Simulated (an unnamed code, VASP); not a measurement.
## Two plane-wave programs on PtS2

```
CELL_PARAMETERS angstrom
3.68300 0.00000 0.00000
-1.84150 3.18957 0.00000
0.00000 0.00000 30.82549
ATOMIC_POSITIONS crystal
S 0.66667 0.33333 0.45831
S 0.33333 0.66667 0.54169
Pt 0.00000 0.00000 0.50000
```

Alike in both runs: task single point; functional PBE; dispersion D3(BJ); k mesh 9 × 9 × 1; occupations gaussian, width 0.02 eV; no spin polarisation.

|  | VASP | unnamed code |
| --- | --- | --- |
| version | VASP 6.6.1 | unnamed code |
| potentials or method | VASP PAW PBE potentials, release 64 (S, Pt) | scalar-relativistic, plane waves, PAW |
| plane-wave cutoff (eV) | 520 | 420 |
| valence electrons in the cell | 22 | 30 |

```csv
,VASP,unnamed code,unnamed code less VASP
gap on the k mesh at the Fermi level (eV),1.63,1.64,+0.001
least direct gap on the mesh (eV),1.69,1.69,-0.001
rms of the force components (eV/Å),0.613,0.599,-0.0133
```

VASP's potentials hold 22 valence electrons a cell and the unnamed code's 30, so a difference there can come from the potentials and not from the codes.

Neither program's run includes spin-orbit coupling.

Cost of the runs:

|  | VASP | unnamed code |
| --- | --- | --- |
| wall time | not given | 5.3 s |
| run on | 1 core | 1 thread |
| processor | Intel Xeon Platinum 8559C (Emerald Rapids) | Arm Neoverse V1 |
| launch command | `mpirun -np 1 vasp_std > vasp.out` | `dft run input.yaml --threads 1 --pin off --max-ram 3072MiB --backend cpu --events-out ev --progress --plain --runs-dir out` |

Each run was timed once on a shared host, so it is rough. A time includes anything else that the run computed. The unnamed code was a development build. These times show the scale of the cost.
